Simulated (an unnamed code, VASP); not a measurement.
**One calculation of Zn4SeS3, two programs**

```
Zn Se S
1.0
     5.69362    0.00000    0.00000
     0.00000    5.69362    0.00000
     0.00000    0.00000    5.69362
Zn Se S
4 1 3
Direct
  0.74404 0.74404 0.74404
  0.74404 0.25596 0.25596
  0.25596 0.74404 0.25596
  0.25596 0.25596 0.74404
  0.00000 0.00000 0.00000
  0.50000 0.50000 0.00000
  0.50000 0.00000 0.50000
  0.00000 0.50000 0.50000
```

Alike in both runs: functional PBE; k mesh 6 × 6 × 6; occupations gaussian, width 0.02 eV; no spin polarisation.

The unnamed code relaxed the structure, and its values are those at the end. VASP's run is a single point on that final structure, the one shown.

```csv
,VASP,unnamed code
version,VASP 6.6.1,unnamed code
potentials or method,"VASP PAW PBE potentials, release 64 (Zn, Se, S)","scalar-relativistic, plane waves, PAW"
plane-wave cutoff (eV),520,420
valence electrons in the cell,72,82
```

```tsv
	VASP	unnamed code	unnamed code less VASP
gap on the k mesh at the Fermi level (eV)	1.36	1.36	+0.001
least direct gap on the mesh (eV)	1.36	1.36	+0.001
pressure (GPa)	-5.0	-5.1	-0.12
```

VASP's potentials hold 72 valence electrons a cell and the unnamed code's 82, so a difference there can come from the potentials and not from the codes. The unnamed code's warnings: stress scf threshold loose.

Cost of the runs:

|  | unnamed code | VASP |
| --- | --- | --- |
| wall time | 11 s | not given |
| run on | 4 threads | 1 core |
| processor | Arm Neoverse V2 | Intel Xeon Platinum 8559C (Emerald Rapids) |
| launch command | `dft run input.yaml --threads 4 --pin off --max-ram 8192MiB --backend cpu --events-out ev --progress --plain --runs-dir out` | `mpirun -np 1 vasp_std > vasp.out` |

Each time is that of a single run on a shared host, so it is rough. The unnamed code's time covers its whole relaxation, of 2 steps. The unnamed code was a development build. These times show the scale of the cost.
